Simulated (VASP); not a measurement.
The system is C.

```xyz
4
Lattice="2.4911 0.0000 0.0000 -1.2455 2.1573 0.0000 0.0000 0.0000 12.1915" Properties=species:S:1:pos:R:3 pbc="T T T"
C     0.0000    0.0000    3.0479
C     0.0000    0.0000    9.1437
C     0.0000    1.4382    3.0479
C     1.2455    0.7191    9.1437
```

| Property | Result |
| --- | --- |
| Program | VASP 6.6.1 |
| Task | relaxation of shape and atoms at fixed volume |
| Functional | PBE |
| Potentials or basis | VASP PAW PBE potentials, release 64 (C) |
| Cutoff | 600 eV |
| k mesh | 24 × 24 × 4 |
| Occupations | gaussian, width 0.1 eV |
| Spin | no spin polarisation |

At the start: pressure -4.3 GPa; volume 16.38 Å³/atom.

Problem. Where does the relaxation end?

Solution. Over 3 steps the energy falls by 6.1 meV/atom; space group P6_3/mmc (No. 194, to 0.1 Å) before and after.

Step by step:
```tsv
step	energy change (eV)	largest force (eV/Å)	pressure (GPa)	volume (Å³)
1	0.0000	0.0000	-4.32	65.52
2	-0.0242	0.0000	0.08	65.52
3	-0.0243	0.0000	-0.19	65.52
```

Final structure:
```xyz
4
Lattice="2.4675 0.0000 0.0000 -1.2338 2.1369 0.0000 0.0000 0.0000 12.4256" Properties=species:S:1:pos:R:3 pbc="T T T"
C     0.0000    0.0000    3.1064
C     0.0000    0.0000    9.3192
C     0.0000    1.4246    3.1064
C     1.2338    0.7123    9.3192
```

Caveat: the relaxation moved the vacuum too, so the length across it says nothing of the material; this functional lacks dispersion, which binds layers or chains, so the pressure and a relaxed spacing across them are unreliable.

Timing: the PBE cell relaxation behind this (4 atoms in its input) needed 4.9 min on one MPI rank of virtual AMD Turin. The command was `mpirun -np 1 vasp_std > vasp.out`. The host was shared with other jobs.
